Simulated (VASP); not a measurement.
Wanted: the native input for a VASP 6.6.1 run.

* Task: single point
* Functional: r2SCAN
* Potentials or basis: VASP PAW PBE potentials, release 64 (Si, O)
* Cutoff: 520 eV
* k mesh: 4 × 4 × 4
* Occupations: gaussian, width 0.02 eV
* Spin: no spin polarisation
* Dipole correction: no
* Further INCAR settings: LREAL = Auto; ALGO = Normal; EDIFF = 1e-06; NBANDS = 82

The system is SiO2.

```
CELL_PARAMETERS angstrom
-4.84139 4.84139 4.84139
4.84139 -4.84139 4.84139
4.84139 4.84139 -4.84139
ATOMIC_POSITIONS crystal
Si 0.31409 0.31409 0.31409
Si 0.00000 0.31409 0.00000
Si 0.00000 0.00000 0.31409
Si 0.31409 0.00000 0.00000
Si 0.00000 0.00000 0.68591
Si 0.68591 0.00000 0.00000
Si 0.00000 0.68591 0.00000
Si 0.68591 0.68591 0.68591
O 0.50000 0.50000 0.50000
O 0.00000 0.50000 0.00000
O 0.00000 0.00000 0.50000
O 0.50000 0.00000 0.00000
O 0.19192 0.19192 0.38384
O 0.19192 0.38384 0.19192
O 0.80808 0.00000 0.19192
O 0.00000 0.80808 0.19192
O 0.38384 0.19192 0.19192
O 0.19192 0.80808 0.00000
O 0.80808 0.19192 0.00000
O 0.19192 0.00000 0.80808
O 0.61616 0.80808 0.80808
O 0.80808 0.61616 0.80808
O 0.00000 0.19192 0.80808
O 0.80808 0.80808 0.61616
```

These files were run (other wordings do the same):

POSCAR

```
SiO2
1.0
   -4.8413942378      4.8413942378      4.8413942378
    4.8413942378     -4.8413942378      4.8413942378
    4.8413942378      4.8413942378     -4.8413942378
Si O
8 16
Direct
    0.3140906401      0.3140906401      0.3140906401
    0.0000000000      0.3140906401      0.0000000000
    0.0000000000      0.0000000000      0.3140906401
    0.3140906401      0.0000000000      0.0000000000
    0.0000000000      0.0000000000      0.6859093599
    0.6859093599      0.0000000000      0.0000000000
    0.0000000000      0.6859093599      0.0000000000
    0.6859093599      0.6859093599      0.6859093599
    0.5000000000      0.5000000000      0.5000000000
    0.0000000000      0.5000000000      0.0000000000
    0.0000000000      0.0000000000      0.5000000000
    0.5000000000      0.0000000000      0.0000000000
    0.1919187990      0.1919187990      0.3838375980
    0.1919187990      0.3838375980      0.1919187990
    0.8080812010      0.0000000000      0.1919187990
    0.0000000000      0.8080812010      0.1919187990
    0.3838375980      0.1919187990      0.1919187990
    0.1919187990      0.8080812010      0.0000000000
    0.8080812010      0.1919187990      0.0000000000
    0.1919187990      0.0000000000      0.8080812010
    0.6161624020      0.8080812010      0.8080812010
    0.8080812010      0.6161624020      0.8080812010
    0.0000000000      0.1919187990      0.8080812010
    0.8080812010      0.8080812010      0.6161624020
```

INCAR.step1

```
PREC = Accurate ; ENCUT = 520
ISMEAR = 0 ; SIGMA = 0.02
LREAL = Auto ; LASPH = T
NELM = 60 ; NBANDS = 82
GGA = PE ; ALGO = Normal
EDIFF = 1E-4 ; LWAVE = T
LCHARG = F
```

INCAR.step2

```
PREC = Accurate ; ENCUT = 520
EDIFF = 1E-6 ; ISMEAR = 0
SIGMA = 0.02 ; LREAL = Auto
LASPH = T ; NELM = 60
ALGO = Normal ; ISIF = 2
LWAVE = F ; LCHARG = F
METAGGA = R2SCAN ; LMIXTAU = T
NBANDS = 82 ; ISTART = 1
```

KPOINTS

```
regular mesh
0
Gamma
  4 4 4
```

Potentials or basis: VASP PAW PBE potentials, release 64 (Si, O).

Launch:

```sh
$ cat potpaw_PBE.64/Si/POTCAR potpaw_PBE.64/O/POTCAR > POTCAR
$ cp INCAR.step1 INCAR
$ mpirun -np 1 vasp_std > vasp.out
$ cp INCAR.step2 INCAR
$ mpirun -np 1 vasp_std > vasp.out
```

It gave:

```json
{
  "Pressure": "7.2 GPa",
  "Largest force": "0.107 eV/Å",
  "Band gap on the k mesh": "6.24 eV"
}
```

Caveat: the cell stands under pressure; the PAW data sets were made with another functional, which shifts forces and pressure a little.

It took 45 min on 1 thread of Intel(R) Xeon(R) 6975P-C (Granite Rapids), with other jobs on the host, peak memory 0.72 GiB.
